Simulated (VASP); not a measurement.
# ZnCd3Te4 (P-43m) in VASP: relaxation of the atoms with PBE

Aim: the relaxation of the atoms of ZnCd3Te4 with PBE.

All numbers are computed with VASP 6.6.1; they aren't measurements. Logs are shortened: lines on timing, memory, paths and dates and some standing lists are left out, and cuts for length are marked.

## 1. The cell of the first run

Symmetry: P-43m, No. 215, cubic system. The conventional cell has a = 6.635 Å, b = 6.635 Å, c = 6.635 Å, α = 90.00°, β = 90.00°, γ = 90.00°. Within 3.6 Å of Zn (site symmetry -43m) lie 4 Te at 2.75 Å. Within 3.8 Å of Cd (site symmetry -42m) lie 4 Te at 2.91 Å. Te (site symmetry 3m) has 1 Zn at 2.75 Å and 3 Cd at 2.91 Å within 3.6 Å.

## 2. Relaxation of the atoms, PBE (36.51 Å³/atom)

INCAR reads:

```
SYSTEM = ZnCd3Te4
PREC = Accurate
ENCUT = 450
EDIFF = 1E-7
ISMEAR = 0
SIGMA = 0.02
LREAL = .FALSE.
LASPH = .TRUE.
NELM = 120
ALGO = Normal
ISIF = 2
LWAVE = .FALSE.
LCHARG = .FALSE.
GGA = PE
IBRION = 2
NSW = 50
EDIFFG = -0.01
GGA_COMPAT = .FALSE.
NELMIN = 4
```

KPOINTS reads:

```
Automatic mesh
0
G
  4 4 4
  0 0 0
```

POSCAR reads:

```
ZnCd3Te4
1.0
    6.6350277646      0.0000000000      0.0000000000
    0.0000000000      6.6350277646      0.0000000000
    0.0000000000      0.0000000000      6.6350277646
Zn Cd Te
1 3 4
Direct
    0.0000000000      0.0000000000      0.0000000000
    0.0000000000      0.5000000000      0.5000000000
    0.5000000000      0.0000000000      0.5000000000
    0.5000000000      0.5000000000      0.0000000000
    0.7603282597      0.7603282597      0.2396717403
    0.7603282597      0.2396717403      0.7603282597
    0.2396717403      0.7603282597      0.7603282597
    0.2396717403      0.2396717403      0.2396717403
```

Potentials or basis: VASP PAW PBE potentials, release 64 (Zn, Cd, Te).

Started as:

```console
cat potpaw_PBE.64/Zn/POTCAR potpaw_PBE.64/Cd/POTCAR potpaw_PBE.64/Te/POTCAR > POTCAR
mpirun -np 1 vasp_std > vasp.out
```

OUTCAR:

```text
SYSTEM = ZnCd3Te4
   PREC = Accurate
   ENCUT = 450
   EDIFF = 1E-7
   ISMEAR = 0
   LREAL = .FALSE.
   LASPH = .TRUE.
   NELM = 120
   ISIF = 2
   GGA = PE
   IBRION = 2
   NSW = 50
   EDIFFG = -0.01
   NELMIN = 4

 ion  position               nearest neighbor table
   1  0.000  0.000  0.000-   5 2.75   6 2.75   7 2.75   8 2.75
   2  0.000  0.500  0.500-   5 2.91   6 2.91   7 2.91   8 2.91
   3  0.500  0.000  0.500-   5 2.91   6 2.91   7 2.91   8 2.91
   4  0.500  0.500  0.000-   5 2.91   6 2.91   7 2.91   8 2.91
   5  0.760  0.760  0.240-   1 2.75   2 2.91   3 2.91   4 2.91
   6  0.760  0.240  0.760-   1 2.75   2 2.91   3 2.91   4 2.91
   7  0.240  0.760  0.760-   1 2.75   2 2.91   3 2.91   4 2.91
   8  0.240  0.240  0.240-   1 2.75   2 2.91   3 2.91   4 2.91

  LATTYP: Found a simple cubic cell.
 ALAT       =     6.6350277646

  Lattice vectors:

 A1 = (   6.6350277646,   0.0000000000,   0.0000000000)
 A2 = (   0.0000000000,   6.6350277646,   0.0000000000)
 A3 = (   0.0000000000,   0.0000000000,   6.6350277646)

Analysis of symmetry for initial positions (statically):
=====================================================================
 Subroutine PRICEL returns:
 Original cell was already a primitive cell.

 Routine SETGRP: Setting up the symmetry group for a
 simple cubic supercell.

 Subroutine GETGRP returns: Found 24 space group operations
 (whereof 24 operations were pure point group operations)
 out of a pool of 48 trial point group operations.

The static configuration has the point symmetry T_d .

Analysis of symmetry for dynamics (positions and initial velocities):
=====================================================================
 Subroutine PRICEL returns:
 Original cell was already a primitive cell.

 Routine SETGRP: Setting up the symmetry group for a
 simple cubic supercell.

 Subroutine GETGRP returns: Found 24 space group operations
 (whereof 24 operations were pure point group operations)
 out of a pool of 48 trial point group operations.

The dynamic configuration has the point symmetry T_d .

 Subroutine INISYM returns: Found 24 space group operations
 (whereof 24 operations are pure point group operations),
 and found     1 'primitive' translations

----------------------------------------------------------------------------------------

                                     Primitive cell

  volume of cell :     292.0978

  direct lattice vectors                    reciprocal lattice vectors
     6.635027765  0.000000000  0.000000000     0.150715270  0.000000000  0.000000000
     0.000000000  6.635027765  0.000000000     0.000000000  0.150715270  0.000000000
     0.000000000  0.000000000  6.635027765     0.000000000  0.000000000  0.150715270

  length of vectors
     6.635027765  6.635027765  6.635027765     0.150715270  0.150715270  0.150715270

  position of ions in fractional coordinates (direct lattice)
     0.000000000  0.000000000  0.000000000
     0.000000000  0.500000000  0.500000000
     0.500000000  0.000000000  0.500000000
     0.500000000  0.500000000  0.000000000
     0.760328260  0.760328260  0.239671740
     0.760328260  0.239671740  0.760328260
     0.239671740  0.760328260  0.760328260
     0.239671740  0.239671740  0.239671740

  ion indices of the primitive-cell ions
   primitive index   ion index
                 1           1
                 2           2
                 3           3
                 4           4
                 5           5
                 6           6
                 7           7
                 8           8

[... 71 lines left out ...]
   ISMEAR =     0;   SIGMA  =   0.02  broadening in eV -4-tet -1-fermi 0-gaus
   EFERMI_NEDOS =   21; number of points for ismear=-14 and -15
   IALGO  =     38    algorithm
   IMIX   =      4    mixing-type and parameters
     AMIX     =   0.40;   BMIX     =  1.00
     AMIX_MAG =   1.60;   BMIX_MAG =  1.00
  volume/ion in A,a.u.               =      36.51       246.40
  Fermi-wavevector in a.u.,A,eV,Ry     =   1.026462  1.939732 14.335431  1.053624
  Thomas-Fermi vector in A             =   2.160356
   LORBIT       =      0    0 simple, 1 ext, 2 COOP (PROOUT), +10 PAW based schemes
   GGA     = PE    functional components
   LHFCALC =     F    Hartree Fock is set to
   AEXX    =    0.0000 exact exchange contribution
   IVDW    =     0    specifies the selected vdW correction
   LEPSILON=     F    determine dielectric tensor
   LRPA    =     F    only Hartree local field effects (RPA)
 conjugate gradient relaxation of ions
 non-spin polarized calculation
 Gauss-broadening in eV      SIGMA  =   0.02
  energy-cutoff  :      450.00
  volume of cell :      292.10
 maximum number of plane-waves:      6382
 NGX is ok and might be reduce to    48

--------------------------------------- Ionic step        1  -------------------------------------------

 number of electron      71.9999935 magnetization

 Free energy of the ion-electron system (eV)
  ---------------------------------------------------
  ext. energy  EPLUGINS =         0.00000000
  ---------------------------------------------------
  free energy    TOTEN  =       -19.46992039 eV

  energy without entropy =      -19.46992039  energy(sigma->0) =      -19.46992039

------------------------ aborting loop because EDIFF is reached ----------------------------------------

  FORCE on cell =-STRESS in cart. coord.  units (eV):
  Direction    XX          YY          ZZ          XY          YZ          ZX
  --------------------------------------------------------------------------------------
  -------------------------------------------------------------------------------------
  Total       -3.4278470     -3.4278470     -3.4278470      0.0000000      0.0000000     -0.0000000
  in kB      -18.8019881    -18.8019881    -18.8019881      0.0000000      0.0000000     -0.0000000
  external PRESSURE =     -18.8019881 kB  Pullay stress =       0.0000000 kB

 VOLUME and BASIS-vectors are now :
 -----------------------------------------------------------------------------
  energy-cutoff  :      450.00
  volume of cell :      292.10
      direct lattice vectors                 reciprocal lattice vectors
     6.635027765  0.000000000  0.000000000     0.150715270  0.000000000  0.000000000
     0.000000000  6.635027765  0.000000000     0.000000000  0.150715270  0.000000000
     0.000000000  0.000000000  6.635027765     0.000000000  0.000000000  0.150715270

 POSITION                                       TOTAL-FORCE (eV/Angst)
 -----------------------------------------------------------------------------------
      0.00000      0.00000      0.00000        -0.000000     -0.000000     -0.000000
      0.00000      3.31751      3.31751        -0.000000     -0.000000      0.000000
      3.31751      0.00000      3.31751        -0.000000     -0.000000     -0.000000
      3.31751      3.31751      0.00000        -0.000000     -0.000000     -0.000000
      5.04480      5.04480      1.59023        -0.007507     -0.007507      0.007507
      5.04480      1.59023      5.04480        -0.007507      0.007507     -0.007507
      1.59023      5.04480      5.04480         0.007507     -0.007507     -0.007507
      1.59023      1.59023      1.59023         0.007507      0.007507      0.007507
 -----------------------------------------------------------------------------------
    total drift:                                0.000000      0.000000     -0.000000

  FREE ENERGIE OF THE ION-ELECTRON SYSTEM (eV)
  ---------------------------------------------------
  free  energy   TOTEN  =       -19.4699203895 eV

  energy  without entropy=      -19.4699203895  energy(sigma->0) =      -19.46992039

--------------------------------------- Ionic step        2  -------------------------------------------

 number of electron      71.9999935 magnetization

 Free energy of the ion-electron system (eV)
  ---------------------------------------------------
  ext. energy  EPLUGINS =         0.00000000
  ---------------------------------------------------
  free energy    TOTEN  =       -19.46994760 eV

  energy without entropy =      -19.46994760  energy(sigma->0) =      -19.46994760

 E-fermi :   1.6715     XC(G=0):  -8.1780

 val. band max:        1.5576380814   @ k =   0.0000   0.0000   0.0000
 cond. band min:       2.0337797467   @ k =   0.0000   0.0000   0.0000
 fundamental gap:      0.4761416653
 Fermi energy:         1.6715415849

 k-point     1 :       0.0000    0.0000    0.0000
  band No.  band energies     occupation
      1      -9.1542      2.00000
      2      -8.6325      2.00000
      3      -8.6325      2.00000
      4      -8.6325      2.00000
      5      -6.3855      2.00000
      6      -6.3855      2.00000
[... 449 lines left out ...]
     42       6.6291      0.00000
     43       6.6777      0.00000

------------------------ aborting loop because EDIFF is reached ----------------------------------------

  FORCE on cell =-STRESS in cart. coord.  units (eV):
  Direction    XX          YY          ZZ          XY          YZ          ZX
  --------------------------------------------------------------------------------------
  -------------------------------------------------------------------------------------
  Total       -3.4221923     -3.4221923     -3.4221923      0.0000000      0.0000000      0.0000000
  in kB      -18.7709720    -18.7709720    -18.7709720      0.0000000      0.0000000      0.0000000
  external PRESSURE =     -18.7709720 kB  Pullay stress =       0.0000000 kB

 VOLUME and BASIS-vectors are now :
 -----------------------------------------------------------------------------
  energy-cutoff  :      450.00
  volume of cell :      292.10
      direct lattice vectors                 reciprocal lattice vectors
     6.635027765  0.000000000  0.000000000     0.150715270  0.000000000  0.000000000
     0.000000000  6.635027765  0.000000000     0.000000000  0.150715270  0.000000000
     0.000000000  0.000000000  6.635027765     0.000000000  0.000000000  0.150715270

 POSITION                                       TOTAL-FORCE (eV/Angst)
 -----------------------------------------------------------------------------------
      6.63503      6.63503      6.63503        -0.000000     -0.000000      0.000000
      6.63503      3.31751      3.31751         0.000000     -0.000000      0.000000
      3.31751      6.63503      3.31751        -0.000000     -0.000000      0.000000
      3.31751      3.31751      6.63503         0.000000      0.000000      0.000000
      5.04444      5.04444      1.59059        -0.005367     -0.005367      0.005367
      5.04444      1.59059      5.04444        -0.005367      0.005367     -0.005367
      1.59059      5.04444      5.04444         0.005367     -0.005367     -0.005367
      1.59059      1.59059      1.59059         0.005367      0.005367      0.005367
 -----------------------------------------------------------------------------------
    total drift:                                0.000000      0.000000     -0.000000

  FREE ENERGIE OF THE ION-ELECTRON SYSTEM (eV)
  ---------------------------------------------------
  free  energy   TOTEN  =       -19.4699476036 eV

  energy  without entropy=      -19.4699476036  energy(sigma->0) =      -19.46994760

 reached required accuracy - stopping structural energy minimisation
```

It took 2.2 min on 1 thread of Intel Xeon Platinum 8259CL at 2.50GHz (Skylake/Cascade Lake), shared host; peak memory 0.39 GiB.

What came out:

| Property | Result |
| --- | --- |
| Free energy | -19.4699 eV |
| Energy gained by relaxing | 0.0 meV/atom |
| Ionic steps | 2 |
| Pressure after relaxing | -1.9 GPa |
| Largest force after relaxing | 0.009 eV/Å |
| Band gap on the k mesh | 0.48 eV |

Forces on the atoms (eV/Å):
```
Zn   0.000  0.000  0.000
Cd   0.000  0.000  0.000
Cd   0.000  0.000  0.000
Cd   0.000  0.000  0.000
Te  -0.005 -0.005  0.005
Te  -0.005  0.005 -0.005
Te   0.005 -0.005 -0.005
Te   0.005  0.005  0.005
```

Final structure:
```xyz
8
Lattice="6.6350 0.0000 0.0000 0.0000 6.6350 0.0000 0.0000 0.0000 6.6350" Properties=species:S:1:pos:R:3 pbc="T T T"
Zn    6.6350    6.6350    6.6350
Cd    6.6350    3.3175    3.3175
Cd    3.3175    6.6350    3.3175
Cd    3.3175    3.3175    6.6350
Te    5.0444    5.0444    1.5906
Te    5.0444    1.5906    5.0444
Te    1.5906    5.0444    5.0444
Te    1.5906    1.5906    1.5906
```

Levels at points of the mesh, in eV from the valence-band top:
```csv
k point,band 34,band 35,band 36,band 37,band 38,band 39
"(0.00, 0.00, 0.00)",0.00,0.00,0.00,0.48,2.46,2.46
"(0.50, 0.00, 0.00)",-0.98,-0.79,-0.79,2.55,2.84,3.38
"(0.50, 0.50, 0.00)",-0.74,-0.71,-0.47,2.69,2.86,3.03
"(0.50, 0.50, 0.50)",-0.60,-0.52,-0.52,1.56,1.70,1.70
```

Caveat: semilocal functionals underestimate gaps, and a narrow one can read as zero; spin-orbit coupling is left out, which moves the levels of the heavy elements.
